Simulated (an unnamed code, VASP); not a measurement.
# CdHg2Te3 in VASP and in the unnamed code

```xyz
6
Lattice="3.9557 -2.4564 0.0014 3.9557 2.4564 0.0014 -0.8354 0.0000 10.5002" Properties=species:S:1:pos:R:3 pbc="T T T"
Cd    3.5380    0.5898    5.2515
Hg    2.0306   -1.6858    8.7458
Hg    5.0453   -1.6858    1.7572
Te    1.7762   -1.1103    3.5960
Te    3.9557    0.0895    0.0014
Te    5.2997   -1.1103    6.9069
```

Alike in both runs: functional PBE; k mesh 8 × 8 × 4; occupations gaussian, width 0.02 eV; no spin polarisation.

The unnamed code relaxed the structure, and its values are those at the end. VASP's run is a single point on that final structure, the one shown.

|  | VASP | unnamed code |
| --- | --- | --- |
| version | VASP 6.6.1 | unnamed code |
| potentials or method | VASP PAW PBE potentials, release 64 (Cd, Hg, Te) | scalar-relativistic, plane waves, PAW |
| plane-wave cutoff (eV) | 520 | 420 |
| valence electrons in the cell | 54 | 108 |

```csv
,VASP,unnamed code,unnamed code less VASP
gap on the k mesh at the Fermi level (eV),0.76,0.77,+0.014
least direct gap on the mesh (eV),0.83,0.85,+0.016
pressure (GPa),0.1,0.0,-0.11
rms of the force components (eV/Å),0.013,0.002,-0.0112
```

VASP's potentials hold 54 valence electrons a cell and the unnamed code's 108, so a difference there can come from the potentials and not from the codes.

Neither program's run includes spin-orbit coupling.

Run times:

- unnamed code: 179 s of wall time on 1 thread of an Intel Xeon 6975P-C (Granite Rapids), started by `dft run input.yaml --threads 1 --pin off --max-ram 2560MiB --backend cpu --events-out ev --progress --plain --runs-dir out`.

Each time is that of a single run on a shared host, so it is rough. The unnamed code's time covers its whole relaxation, of 4 steps. The unnamed code was a development build.
